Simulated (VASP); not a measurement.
# SiO2 (I4/mmm) in VASP: notebook

Runs on SiO2. Level: r2SCAN. Tasks: single point.

All numbers are computed with VASP 6.6.1; they aren't measurements. Logs are shortened: lines on timing, memory, paths and dates and some standing lists are left out, and cuts for length are marked.

## Step 1: The cell of the first run

It takes space group I4/mmm (No. 139, tetragonal). Conventional cell: a = 8.702 Å, b = 8.702 Å, c = 5.189 Å, α = 90.00°, β = 90.00°, γ = 90.00°. Within 2.1 Å of Si (site symmetry m2m) lie 4 O at 1.57 to 1.58 Å. Within 2.1 Å of O (site symmetry 2/m) lie 2 Si at 1.57 Å. O (site symmetry m2m) has 2 Si at 1.58 Å within 2.1 Å.

## Step 2: Single point, r2SCAN (16.37 Å³/atom)

POSCAR

```
SiO2
1.0
   -4.3510921346      4.3510921346      2.5942910464
    4.3510921346     -4.3510921346      2.5942910464
    4.3510921346      4.3510921346     -2.5942910464
Si O
4 8
Direct
    0.1779907833      0.1779907833      0.3559815666
    0.8220092167      0.1779907833      0.0000000000
    0.1779907833      0.8220092167      0.0000000000
    0.8220092167      0.8220092167      0.6440184334
    0.5000000000      0.5000000000      0.5000000000
    0.0000000000      0.5000000000      0.0000000000
    0.5000000000      0.0000000000      0.0000000000
    0.0000000000      0.0000000000      0.5000000000
    0.0000000000      0.2143458474      0.2143458474
    0.7856541526      0.0000000000      0.7856541526
    0.2143458474      0.0000000000      0.2143458474
    0.0000000000      0.7856541526      0.7856541526
```

INCAR.step1

```
SYSTEM = SiO2
PREC = Accurate ; ENCUT = 520
ISMEAR = 0 ; SIGMA = 0.02
LREAL = .False. ; LASPH = .True.
NELM = 60 ; NBANDS = 44
GGA = PE ; ALGO = Normal
EDIFF = 1E-4 ; LWAVE = .True.
LCHARG = .False.
```

INCAR.step2

```
SYSTEM = SiO2
PREC = Accurate ; ENCUT = 520
EDIFF = 1E-6 ; ISMEAR = 0
SIGMA = 0.02 ; LREAL = .False.
LASPH = .True. ; NELM = 60
ALGO = Normal ; ISIF = 2
LWAVE = .False. ; LCHARG = .False.
METAGGA = R2SCAN ; LMIXTAU = .True.
NBANDS = 44 ; ISTART = 1
```

KPOINTS

```
regular mesh
0
Gamma
  6 6 6
  0 0 0
```

Potentials or basis: VASP PAW PBE potentials, release 64 (Si, O).

Started as:

```console
cat potpaw_PBE.64/Si/POTCAR potpaw_PBE.64/O/POTCAR > POTCAR
cp INCAR.step1 INCAR
mpirun -np 1 vasp_std > vasp.out
cp INCAR.step2 INCAR
mpirun -np 1 vasp_std > vasp.out
```

OUTCAR:

```text
SYSTEM = SiO2
   PREC = Accurate
   ENCUT = 520
   EDIFF = 1E-6
   ISMEAR = 0
   LREAL = .False.
   LASPH = .True.
   NELM = 60
   ISIF = 2
   METAGGA = R2SCAN
   ISTART = 1

 ion  position               nearest neighbor table
   1  0.178  0.178  0.356-   8 1.57   5 1.57   9 1.58  11 1.58   2 3.10   3 3.10   4 3.14   4 3.14

   2  0.822  0.178  0.000-   6 1.57   7 1.57   9 1.58  10 1.58   1 3.10   4 3.10   3 3.14   3 3.14

   3  0.178  0.822  0.000-   6 1.57   7 1.57  11 1.58  12 1.58   1 3.10   4 3.10   2 3.14   2 3.14

   4  0.822  0.822  0.644-   8 1.57   5 1.57  10 1.58  12 1.58   2 3.10   3 3.10   1 3.14   1 3.14

   5  0.500  0.500  0.500-   1 1.57   4 1.57
   6  0.000  0.500  0.000-   2 1.57   3 1.57
   7  0.500  0.000  0.000-   2 1.57   3 1.57
   8  0.000  0.000  0.500-   1 1.57   4 1.57
   9  0.000  0.214  0.214-   2 1.58   1 1.58
  10  0.786  0.000  0.786-   2 1.58   4 1.58
  11  0.214  0.000  0.214-   3 1.58   1 1.58
  12  0.000  0.786  0.786-   3 1.58   4 1.58

  LATTYP: Found a body centered tetragonal cell.
 ALAT       =     8.7021842692
 C/A-ratio  =     0.5962390513

  Lattice vectors:

 A1 = (  -4.3510921346,   4.3510921346,   2.5942910464)
 A2 = (   4.3510921346,  -4.3510921346,   2.5942910464)
 A3 = (   4.3510921346,   4.3510921346,  -2.5942910464)

Analysis of symmetry for initial positions (statically):
=====================================================================
 Subroutine PRICEL returns:
 Original cell was already a primitive cell.

 Routine SETGRP: Setting up the symmetry group for a
 body centered tetragonal supercell.

 Subroutine GETGRP returns: Found 16 space group operations
 (whereof 16 operations were pure point group operations)
 out of a pool of 16 trial point group operations.

The static configuration has the point symmetry D_4h.

Analysis of symmetry for dynamics (positions and initial velocities):
=====================================================================
 Subroutine PRICEL returns:
 Original cell was already a primitive cell.

 Routine SETGRP: Setting up the symmetry group for a
 body centered tetragonal supercell.

 Subroutine GETGRP returns: Found 16 space group operations
 (whereof 16 operations were pure point group operations)
 out of a pool of 16 trial point group operations.

The dynamic configuration has the point symmetry D_4h.

 Subroutine INISYM returns: Found 16 space group operations
 (whereof 16 operations are pure point group operations),
 and found     1 'primitive' translations

----------------------------------------------------------------------------------------

                                     Primitive cell

  volume of cell :     196.4605

  direct lattice vectors                    reciprocal lattice vectors
    -4.351092135  4.351092135  2.594291046     0.000000000  0.114913678  0.192730881
     4.351092135 -4.351092135  2.594291046     0.114913678  0.000000000  0.192730881
     4.351092135  4.351092135 -2.594291046     0.114913678  0.114913678  0.000000000

  length of vectors
     6.677900236  6.677900236  6.677900236     0.224388828  0.224388828  0.162512482

  position of ions in fractional coordinates (direct lattice)
     0.177990783  0.177990783  0.355981567
     0.822009217  0.177990783  0.000000000
     0.177990783  0.822009217  0.000000000
     0.822009217  0.822009217  0.644018433
     0.500000000  0.500000000  0.500000000
     1.000000000  0.500000000  0.000000000
     0.500000000  1.000000000  0.000000000
     0.000000000  0.000000000  0.500000000
     0.000000000  0.214345847  0.214345847
     0.785654153  0.000000000  0.785654153
     0.214345847  0.000000000  0.214345847
     0.000000000  0.785654153  0.785654153

  ion indices of the primitive-cell ions
   primitive index   ion index
                 1           1
                 2           2
                 3           3
                 4           4
                 5           5
                 6           6
                 7           7
                 8           8
                 9           9
                10          10
                11          11
                12          12

----------------------------------------------------------------------------------------

 KPOINTS: regular mesh

Automatic generation of k-mesh.
 Grid dimensions read from file:
 generate k-points for:    6    6    6

 Generating k-lattice:

  Cartesian coordinates                     Fractional coordinates (reciprocal lattice)
     0.000000000  0.019152280  0.032121814     0.166666667  0.000000000  0.000000000
     0.019152280  0.000000000  0.032121814     0.000000000  0.166666667  0.000000000
     0.019152280  0.019152280  0.000000000     0.000000000  0.000000000  0.166666667

  Length of vectors
     0.037398138  0.037398138  0.027085414

  Shift w.r.t. Gamma in fractional coordinates (k-lattice)
     0.000000000  0.000000000  0.000000000

 Subroutine IBZKPT returns following result:
 ===========================================

 Found     30 irreducible k-points:

 Following reciprocal coordinates:
            Coordinates               Weight
  0.000000  0.000000  0.000000      1.000000
  0.166667 -0.000000  0.000000      8.000000
  0.333333  0.000000  0.000000      8.000000
  0.500000 -0.000000  0.000000      4.000000
  0.166667  0.166667  0.000000      8.000000
  0.333333  0.166667  0.000000     16.000000
[... 16 lines left out ...]
 -0.333333 -0.333333  0.166667      8.000000
 -0.166667 -0.333333  0.166667      8.000000
 [... further k-points ...]
   k-points           NKPTS =     30   k-points in BZ     NKDIM =     30   number of bands    NBANDS=     44
   number of dos      NEDOS =    301   number of ions     NIONS =     12
   total plane-waves  NPLWV = 125000
   dimension x,y,z NGX =    50 NGY =   50 NGZ =   50
   dimension x,y,z NGXF=   100 NGYF=  100 NGZF=  100
   ions per type =               4   8
   NGX,Y,Z   is equivalent  to a cutoff of  12.45, 12.45, 12.45 a.u.
   NGXF,Y,Z  is equivalent  to a cutoff of  24.89, 24.89, 24.89 a.u.
 SYSTEM =  SiO2
   PREC   = accura    normal or accurate (medium, high low for compatibility)
   ISTART =      1    job   : 0-new  1-cont  2-samecut
   ICHARG =      0    charge: 1-file 2-atom 10-const
   ISPIN  =      1    spin polarized calculation?
   LNONCOLLINEAR =      F non collinear calculations
   LSORBIT =      F    spin-orbit coupling
   LASPH  =      T    aspherical Exc in radial PAW
   ENCUT  =  520.0 eV  38.22 Ry    6.18 a.u.  12.42 12.42 12.42*2*pi/ulx,y,z
   NELM   =     60;   NELMIN=  2; NELMDL=  0     # of ELM steps
   EDIFF  = 0.1E-05   stopping-criterion for ELM
   LREAL  =      F    real-space projection
   EDIFFG = 0.1E-04   stopping-criterion for IOM
   NSW    =      0    number of steps for IOM
   IBRION =     -1    ionic relax: 0-MD 1-quasi-New 2-CG
   NFREE  =      0    steps in history (QN), initial steepest desc. (CG)
   ISIF   =      2    stress and relaxation
   ISYM   =      2    0-nonsym 1-usesym 2-fastsym
   POTIM  = 0.5000    time-step for ionic-motion
   TEBEG  =    0.0;   TEEND  =   0.0 temperature during run
   PSTRESS=    0.0 pullay stress
   NELECT =      64.0000    total number of electrons
   NUPDOWN=      -1.0000    fix difference up-down
   EMIN   =  10.00;   EMAX   =-10.00  energy-range for DOS
   EFERMI =   0.00;   METHOD = LEGACY
   ISMEAR =     0;   SIGMA  =   0.02  broadening in eV -4-tet -1-fermi 0-gaus
   EFERMI_NEDOS =   21; number of points for ismear=-14 and -15
   IALGO  =     38    algorithm
   IMIX   =      4    mixing-type and parameters
     AMIX     =   0.40;   BMIX     =  1.00
     AMIX_MAG =   1.60;   BMIX_MAG =  1.00
  volume/ion in A,a.u.               =      16.37       110.48
  Fermi-wavevector in a.u.,A,eV,Ry     =   1.126444  2.128671 17.264118  1.268877
  Thomas-Fermi vector in A             =   2.263126
   LORBIT       =      0    0 simple, 1 ext, 2 COOP (PROOUT), +10 PAW based schemes
   METAGGA = R2SCAN    functional components
   LHFCALC =     F    Hartree Fock is set to
   AEXX    =    0.0000 exact exchange contribution
   IVDW    =     0    specifies the selected vdW correction
   LEPSILON=     F    determine dielectric tensor
   LRPA    =     F    only Hartree local field effects (RPA)
 non-spin polarized calculation
 Gauss-broadening in eV      SIGMA  =   0.02
  energy-cutoff  :      520.00
  volume of cell :      196.46
 maximum number of plane-waves:      5324
 NGX is ok and might be reduce to    50

 number of electron      64.0000004 magnetization

 Free energy of the ion-electron system (eV)
  ---------------------------------------------------
  ext. energy  EPLUGINS =         0.00000000
  ---------------------------------------------------
  free energy    TOTEN  =      -118.64759566 eV

  energy without entropy =     -118.64759566  energy(sigma->0) =     -118.64759566

 E-fermi :  -0.8994     XC(G=0):  -7.8838

 val. band max:       -1.0502573328   @ k =   0.0000   0.0000   0.0000
 cond. band min:       5.0164439717   @ k =   0.0000   0.0000   0.0000
 fundamental gap:      6.0667013044
 Fermi energy:        -0.8994094438

 k-point     1 :       0.0000    0.0000    0.0000
  band No.  band energies     occupation
      1     -21.8863      2.00000
      2     -20.9269      2.00000
      3     -20.4057      2.00000
      4     -20.4057      2.00000
      5     -19.7701      2.00000
      6     -19.7545      2.00000
[... 36 lines left out ...]
     43      10.7867      0.00000
     44      11.1263      0.00000

 k-point     2 :       0.1667   -0.0000    0.0000
  band No.  band energies     occupation
      1     -21.8140      2.00000
      2     -20.9371      2.00000
      3     -20.5122      2.00000
      4     -20.4000      2.00000
      5     -19.7734      2.00000
      6     -19.7500      2.00000
[... 1026 lines left out ...]
 k-point    24 :      -0.1667   -0.3333    0.1667
  band No.  band energies     occupation
      1     -21.4627      2.00000
      2     -20.9630      2.00000
      3     -20.9615      2.00000
      4     -20.3952      2.00000
      5     -19.7836      2.00000
      6     -19.7301      2.00000
[... 36 lines left out ...]
     43      11.3168      0.00000
     44      11.5035      0.00000

 [... further k-points ...]
[... 5 lines left out ...]
  --------------------------------------------------------------------------------------
  -------------------------------------------------------------------------------------
  Total       11.5963300     11.5963300     11.5292825      0.0000000      0.0000000     -0.0000000
  in kB       94.5705466     94.5705466     94.0237601      0.0000000      0.0000000     -0.0000000
  external PRESSURE =      94.3882844 kB  Pullay stress =       0.0000000 kB

 VOLUME and BASIS-vectors are now :
 -----------------------------------------------------------------------------
  energy-cutoff  :      520.00
  volume of cell :      196.46
      direct lattice vectors                 reciprocal lattice vectors
    -4.351092135  4.351092135  2.594291046     0.000000000  0.114913678  0.192730881
     4.351092135 -4.351092135  2.594291046     0.114913678  0.000000000  0.192730881
     4.351092135  4.351092135 -2.594291046     0.114913678  0.114913678  0.000000000

 POSITION                                       TOTAL-FORCE (eV/Angst)
 -----------------------------------------------------------------------------------
      1.54891      1.54891     -0.00000         0.031209      0.031209      0.000000
     -2.80218      2.80218      2.59429         0.031209     -0.031209      0.000000
      2.80218     -2.80218      2.59429        -0.031209      0.031209      0.000000
      2.80218      2.80218      2.59429        -0.031209     -0.031209     -0.000000
      2.17555      2.17555      1.29715        -0.000000      0.000000      0.000000
      2.17555     -2.17555      1.29715        -0.000000      0.000000      0.000000
     -2.17555      2.17555      1.29715        -0.000000      0.000000      0.000000
      2.17555      2.17555     -1.29715        -0.000000      0.000000      0.000000
      1.86528      0.00000      0.00000        -0.015540      0.000000      0.000000
      0.00000      6.83691      0.00000        -0.000000      0.015540      0.000000
      0.00000      1.86528      0.00000        -0.000000     -0.015540      0.000000
      6.83691      0.00000      0.00000         0.015540     -0.000000      0.000000
 -----------------------------------------------------------------------------------
    total drift:                               -0.000000     -0.000000      0.000000

  FREE ENERGIE OF THE ION-ELECTRON SYSTEM (eV)
  ---------------------------------------------------
  free  energy   TOTEN  =      -118.6475956604 eV

  energy  without entropy=     -118.6475956604  energy(sigma->0) =     -118.64759566
```

It took 44 min on 1 thread of AMD EPYC 9755, shared host; peak memory 0.43 GiB.

What came out:

```
Free energy            : -118.6476 eV
Pressure               : 9.4 GPa
Largest force          : 0.044 eV/Å
Band gap on the k mesh : 6.07 eV
```

Forces on the atoms (eV/Å):
```
Si   0.031  0.031  0.000
Si   0.031 -0.031  0.000
Si  -0.031  0.031  0.000
Si  -0.031 -0.031  0.000
O    0.000  0.000  0.000
O    0.000  0.000  0.000
O    0.000  0.000  0.000
O    0.000  0.000  0.000
O   -0.016  0.000  0.000
O    0.000  0.016  0.000
O    0.000 -0.016  0.000
O    0.016  0.000  0.000
```

Levels at points of the mesh, in eV from the valence-band top:
```
           k point  band 29  band 30  band 31  band 32  band 33  band 34  band 35  band 36
(0.00, 0.00, 0.00)    -1.06    -0.88    -0.09     0.00     6.07     9.08     9.81    10.14
(0.50, 0.00, 0.00)    -1.20    -0.82    -0.63    -0.39     8.18     8.56     9.38    10.21
(0.50, 0.50, 0.00)    -0.55    -0.52    -0.52    -0.37     7.18     7.73     9.84    10.13
(0.50, 0.50, 0.50)    -1.20    -0.34    -0.04    -0.04     8.05     8.74     8.74     8.77
```

Caveat: the cell stands under pressure; the PAW data sets were made with another functional, which shifts forces and pressure a little.

(Part 1 of 2 ends here.)
